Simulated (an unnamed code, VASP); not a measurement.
## One calculation of AlGaAs2, two programs

File INCAR:

```
SYSTEM = AlGaAs2
PREC = Accurate
ENCUT = 520
EDIFF = 1E-6
ISMEAR = 0
SIGMA = 0.1
LREAL = .False.
LASPH = .True.
NELM = 100
ALGO = Normal
ISIF = 2
LWAVE = .False.
LCHARG = .False.
GGA = PE
NBANDS = 21
```

The input KPOINTS:

```
regular mesh
0
Gamma
  4 4 4
  0 0 0
```

POSCAR

```
AlGaAs2
1.0
    3.8690643400      0.0000000000      0.0000000000
    0.0000000000      3.8690643400      0.0000000000
    0.0000000000      0.0000000000      5.4716832700
Al Ga As
1 1 2
Direct
    0.0000000000      0.0000000000      0.0000000000
    0.5000000000      0.5000000000      0.5000000000
    0.5000000000      0.0000000000      0.2500000000
    0.0000000000      0.5000000000      0.7500000000
```

Input for the unnamed code:

```yaml
crystal:
  lattice:
    - [3.86906434, 0.0, 0.0]
    - [0.0, 3.86906434, 0.0]
    - [0.0, 0.0, 5.47168327]
  atoms:
    - { symbol: Al, position: [0.0, 0.0, 0.0] }
    - { symbol: Ga, position: [0.5, 0.5, 0.5] }
    - { symbol: As, position: [0.5, 0.0, 0.25] }
    - { symbol: As, position: [0.0, 0.5, 0.75] }
basis:
  ecutwfc: 420
kpoints:
  mp_grid: { grid: [4, 4, 4] }
hamiltonian:
  xc: pbe
scf:
  occupations: { method: gaussian, width: 0.1 }
  lower_state_search: "off"
output:
  forces: true
  stress: true
  eigenvalues: true
```

Alike in both runs: task single point; functional PBE; k mesh 4 × 4 × 4; occupations gaussian, width 0.1 eV; no spin polarisation.

|  | VASP | unnamed code |
| --- | --- | --- |
| version | VASP 6.6.1 | unnamed code |
| potentials or method | VASP PAW PBE potentials, release 64 (Al, Ga_d, As), cutoff 520 eV | scalar-relativistic, plane waves, PAW |
| valence electrons in the cell | 26 | 46 |

The unnamed code gave:

* gap on the k mesh at the Fermi level (eV): 1.24
* least direct gap on the mesh (eV): 1.34
* pressure (GPa): 12.7
* traceless stress, the component that is largest in VASP (GPa): -0.82
* rms of the force components (eV/Å): 0.053

Task: Estimate VASP's values.

Result: gap on the k mesh at the Fermi level (eV): 1.23; least direct gap on the mesh (eV): 1.33; pressure (GPa): 12.9; traceless stress, the component that is largest in VASP (GPa): -0.82; rms of the force components (eV/Å): 0.053.

Atom by atom the forces differ by 0.000 eV/Å (rms over components). VASP's potentials hold 26 valence electrons a cell and the unnamed code's 46, so a difference there can come from the potentials and not from the codes.

Time and hardware:

- unnamed code: 3.5 s of wall time on 1 thread of an Intel Xeon at 2.7 GHz, started by `dft run input.yaml --threads 1 --pin off --max-ram 2560MiB --backend cpu --events-out ev --progress --plain --runs-dir out`.

Each time is that of a single run on a shared host, so it is rough. A run may also have computed things that aren't shown. The unnamed code was a development build. These times show the scale of the cost.
